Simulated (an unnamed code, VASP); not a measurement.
**TaMo2Au2 in VASP and in the unnamed code**

```xyz
5
Lattice="3.0051 0.0000 0.0000 -1.5025 2.6025 0.0000 0.0000 0.0000 11.2196" Properties=species:S:1:pos:R:3 pbc="T T T"
Ta    0.0000    0.0000    0.0000
Mo    1.5025    0.8675    4.7054
Mo    0.0000    1.7350    6.5142
Au    1.5025    0.8675    8.8882
Au    0.0000    1.7350    2.3314
```

Change from the starting cell: species swapped into the LaAl2Ge2 type (P-3m1, No. 164).

Alike in both runs: functional PBE; k mesh 6 × 6 × 4; occupations gaussian, width 0.1 eV; no spin polarisation.

The unnamed code relaxed the structure, and its values are those at the end. VASP's run is a single point on that final structure, the one shown.

|  | VASP | unnamed code |
| --- | --- | --- |
| version | VASP 6.6.1 | unnamed code |
| potentials or method | VASP PAW PBE potentials, release 64 (Ta_pv, Mo_sv, Au) | scalar-relativistic, plane waves, PAW |
| plane-wave cutoff (eV) | 520 | 420 |
| valence electrons in the cell | 61 | 79 |

The unnamed code gave:

```
gap on the k mesh at the Fermi level (eV) : none
pressure (GPa)                            : -0.1
rms of the force components (eV/Å)        : 0.014
```

Q: What did VASP give for the same quantities?

A: gap on the k mesh at the Fermi level (eV): none; pressure (GPa): 0.1; rms of the force components (eV/Å): 0.040.

A gap of «none» marks a metal or a gap that the smearing closes. VASP's potentials hold 61 valence electrons a cell and the unnamed code's 79, so a difference there can come from the potentials and not from the codes.

The k mesh is coarse, so the values compare programs but aren't converged. Neither program's run includes spin-orbit coupling.

Time and hardware:

- unnamed code: 6.6 min of wall time on 1 thread of an Arm Neoverse N1, started by `dft run input.yaml --threads 1 --pin off --max-ram 2560MiB --backend cpu --events-out ev --progress --plain --runs-dir out`.

Each time is that of a single run on a shared host, so it is rough. The unnamed code's time covers its whole relaxation, of 31 steps. The unnamed code was a development build. These times show the scale of the cost.
